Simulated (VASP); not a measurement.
Runs of VASP 6.6.1 on Cu. The structure is that of space group Fm-3m (No. 225), or close to it. The cells are those of the table. 

```csv
cell,gap on the mesh (eV),pressure (GPa)
"a = 2.617 Å, angles 60.0°, 1 atom",none,(a)
"a = 2.641 Å, angles 60.0°, 1 atom",none,-9.0
"a = 2.487 Å, angles 60.0°, 1 atom",none,17.5
"a = 2.541 Å, angles 60.0°, 1 atom",none,5.2
```

Alike in all rows: task single point; level PBE; potentials or basis VASP PAW PBE potentials, release 64 (Cu); no spin polarisation; k mesh 20 × 20 × 20; cutoff (eV) 600; smearing gaussian 0.1 eV.

Q: Estimate the missing entries.

A: (a) -6.4.

Caveats: the cell stands under tension (at least some runs); the cell stands under pressure (at least some runs).

A gap of «none» marks levels without a gap at the run's occupations.

Run times: 4 timed runs behind this (PBE single point) took 17 to 64 s of wall time each, on one MPI rank of AMD EPYC (Zen 3) or Intel Xeon 8481C. Launch command: `mpirun -np 1 vasp_std > vasp.out`. The hosts were shared with other jobs, which can slow a run.
